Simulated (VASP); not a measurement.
## Al31GaO47 (a cell with a defect): single point with PBE

The system is Al31GaO47 (a cell with a defect).

```
Al Ga O
1.0
     4.80788    2.77583    8.74841
    -4.80788    2.77583    8.74841
     0.00000   -5.55167    8.74841
Al Ga O
31 1 47
Direct
  0.32168 0.32166 0.32149
  0.07525 0.07267 0.07354
  0.17272 0.17071 0.18613
  0.33272 0.30234 0.85456
  0.42884 0.42877 0.92838
  0.07248 0.07913 0.57420
  0.17639 0.17641 0.67704
  0.32451 0.82204 0.32504
  0.42550 0.92736 0.42621
  0.07256 0.57369 0.07448
  0.17527 0.67851 0.17380
  0.32231 0.82566 0.82370
  0.42425 0.92547 0.92706
  0.05411 0.58509 0.56766
  0.16549 0.69391 0.68281
  0.82675 0.32551 0.32174
  0.92454 0.42761 0.42611
  0.57563 0.07045 0.07720
  0.68010 0.17477 0.17252
  0.82317 0.32526 0.82312
  0.93139 0.42372 0.92490
  0.57548 0.07003 0.57526
  0.67904 0.17452 0.67583
  0.82078 0.82477 0.32347
  0.92429 0.92935 0.42363
  0.57970 0.57805 0.06186
  0.67768 0.67615 0.17523
  0.82125 0.82547 0.82532
  0.92535 0.92907 0.92596
  0.57285 0.57232 0.57355
  0.67050 0.67775 0.67524
  0.44450 0.42148 0.40198
  0.22068 0.02286 0.38096
  0.47252 0.12423 0.27906
  0.02856 0.37433 0.22212
  0.37342 0.21822 0.04069
  0.12456 0.27917 0.47148
  0.27568 0.47380 0.12452
  0.22182 0.02809 0.87528
  0.46965 0.12660 0.77930
  0.03827 0.37806 0.71687
  0.37614 0.22216 0.52900
  0.12947 0.27682 0.97074
  0.21885 0.52791 0.37934
  0.47360 0.62946 0.27220
  0.02829 0.87471 0.22334
  0.37526 0.72176 0.02709
  0.13031 0.76437 0.47807
  0.27824 0.97108 0.12671
  0.22343 0.52420 0.87043
  0.47033 0.62541 0.77791
  0.02182 0.88339 0.72331
  0.37177 0.71134 0.53269
  0.12459 0.77786 0.97038
  0.27775 0.97207 0.62483
  0.72123 0.03107 0.37306
  0.97315 0.12444 0.27873
  0.53099 0.37811 0.20605
  0.87819 0.22307 0.02470
  0.63018 0.27370 0.47261
  0.77930 0.47164 0.12282
  0.71935 0.02869 0.87665
  0.97228 0.12805 0.77779
  0.52199 0.37346 0.72229
  0.87482 0.22297 0.52823
  0.62631 0.27776 0.96966
  0.77702 0.47195 0.62496
  0.72111 0.52762 0.37467
  0.97118 0.62578 0.27845
  0.52753 0.87301 0.22473
  0.87599 0.72138 0.02561
  0.62180 0.77760 0.47212
  0.77835 0.97220 0.12458
  0.72762 0.52954 0.86777
  0.98546 0.61961 0.77126
  0.52670 0.87534 0.72202
  0.86556 0.72893 0.52613
  0.62604 0.77816 0.96914
  0.77935 0.97008 0.62522
```

```
Program                : VASP 6.6.1
Task                   : single point
Functional             : PBE
Potentials or basis    : VASP PAW PBE potentials, release 64 (Al, Ga_d, O)
Cutoff                 : 520 eV
k mesh                 : 1 × 1 × 1, shifted
Occupations            : fermi-dirac, width 0.01 eV
Spin                   : no spin polarisation
Dipole correction      : no
Charge                 : 2
Further INCAR settings : LREAL = Auto; ALGO = Normal; EDIFF = 1e-06; NBANDS = 239; NELECT = 386.0
```

* Largest force: 0.068 eV/Å

Forces in eV/Å, atoms in the order of the input:
```
Al   0.008  0.005  0.007
Al  -0.003  0.002  0.001
Al  -0.001  0.006  0.000
Al  -0.006  0.015 -0.020
Al   0.010 -0.002 -0.002
Al  -0.001 -0.003 -0.008
Al  -0.005 -0.004  0.011
Al   0.006  0.001 -0.009
Al   0.000  0.004  0.000
Al  -0.004 -0.003 -0.006
Al  -0.004  0.004  0.006
Al   0.004 -0.002  0.004
Al   0.004 -0.001  0.003
Al   0.007  0.006  0.016
Al   0.006 -0.010 -0.020
Al  -0.002 -0.003 -0.009
Al  -0.001  0.000 -0.002
Al  -0.004  0.002 -0.001
Al  -0.007  0.000  0.004
Al   0.001 -0.005  0.001
Al   0.000  0.002  0.004
Al   0.004  0.003  0.010
Al   0.001  0.005 -0.010
Al  -0.001  0.000  0.002
Al  -0.004 -0.007  0.003
Al   0.000 -0.014  0.001
Al  -0.002 -0.004 -0.005
Al   0.000  0.005 -0.005
Al  -0.001 -0.001  0.000
Al   0.000  0.003 -0.009
Al   0.000  0.003  0.007
Ga  -0.023 -0.031  0.052
O    0.021 -0.005  0.003
O    0.010  0.009  0.002
O   -0.011 -0.014  0.004
O   -0.005  0.010  0.008
O    0.008 -0.017  0.001
O   -0.010 -0.004 -0.001
O    0.023  0.000 -0.002
O    0.014  0.023 -0.007
O   -0.006 -0.019 -0.008
O   -0.011 -0.013 -0.037
O    0.002 -0.022 -0.005
O   -0.027 -0.008 -0.035
O   -0.022  0.056  0.031
O   -0.009 -0.017 -0.002
O   -0.011  0.014 -0.006
O    0.009 -0.016 -0.001
O   -0.020  0.000  0.000
O   -0.001  0.001  0.011
O    0.006  0.015 -0.002
O   -0.017 -0.014  0.012
O   -0.006  0.017  0.008
O    0.011 -0.017 -0.004
O   -0.015  0.006 -0.003
O    0.019  0.001 -0.005
O    0.011  0.022  0.001
O    0.009  0.009 -0.034
O   -0.007  0.014  0.000
O    0.052 -0.028  0.035
O   -0.018  0.002  0.002
O    0.018 -0.001  0.004
O    0.011  0.019  0.001
O   -0.014 -0.009  0.011
O   -0.007  0.021  0.004
O    0.016 -0.013 -0.003
O   -0.017 -0.001 -0.001
O    0.024  0.000  0.003
O    0.010  0.021  0.002
O   -0.009 -0.015  0.002
O   -0.008  0.017  0.003
O    0.011 -0.018 -0.004
O   -0.017  0.000 -0.002
O    0.023  0.003 -0.002
O    0.011  0.017  0.005
O   -0.009 -0.022 -0.005
O   -0.018  0.016 -0.012
O    0.011 -0.018  0.003
O   -0.017  0.000  0.002
```

Levels at points of the mesh, in eV from the Fermi level:
| k point | band 191 | band 192 | band 193 | band 194 | band 195 | band 196 |
| --- | --- | --- | --- | --- | --- | --- |
| (0.25, 0.25, 0.25) | -0.41 | -0.30 | -0.30 | 3.18 | 5.91 | 6.26 |

Run time: 15 min on 1 thread of Oxide Virtual Turin-like Processor (shared host), peak memory 0.97 GiB.

Caveat: the k points lie up to 0.79 Å⁻¹ apart; the cell carries a net charge on a neutralising background, which shifts energy and pressure; the cell is charged against a uniform background, so pressure and absolute levels hang on convention.
